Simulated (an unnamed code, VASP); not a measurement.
Te2Mo: VASP beside the unnamed code

```
Te Mo
1.0
     3.50388    0.00000    0.00000
    -1.75194    3.03445    0.00000
     0.00000    0.00000   24.76772
Te Mo
4 2
Cartesian
  0.0000 2.0230 4.5000
  0.0000 2.0230 8.1339
  0.0000 2.0230 11.7639
  0.0000 2.0230 15.3977
  1.7519 1.0115 6.3169
  -1.7519 3.0345 13.5808
```

Alike in both runs: task single point; functional PBE; dispersion D3(BJ); k mesh 9 × 9 × 1; occupations gaussian, width 0.05 eV; no spin polarisation.

|  | VASP | unnamed code |
| --- | --- | --- |
| version | VASP 6.6.1 | unnamed code |
| potentials or method | VASP PAW PBE potentials, release 64 (Te, Mo_sv) | scalar-relativistic, plane waves, PAW |
| plane-wave cutoff (eV) | 520 | 420 |
| valence electrons in the cell | 52 | 92 |

```csv
,VASP,unnamed code,unnamed code less VASP
gap on the k mesh at the Fermi level (eV),1.12,1.11,-0.004
least direct gap on the mesh (eV),1.19,1.19,0.000
rms of the force components (eV/Å),0.069,0.073,+0.0049
```

VASP's potentials hold 52 valence electrons a cell and the unnamed code's 92, so a difference there can come from the potentials and not from the codes.

Spin-orbit coupling is off throughout.

Time and hardware:

|  | VASP | unnamed code |
| --- | --- | --- |
| wall time | not given | 9.8 s |
| run on | 1 core | 1 thread |
| processor | Intel Xeon 8259CL | Intel Xeon 6975P-C (Granite Rapids) |
| launch command | `mpirun -np 1 vasp_std > vasp.out` | `dft run input.yaml --threads 1 --pin off --max-ram 3072MiB --backend cpu --events-out ev --progress --plain --runs-dir out` |

Each run was timed once on a host shared with other jobs, which can slow it. A time includes anything else that the run computed. The unnamed code was a development build.
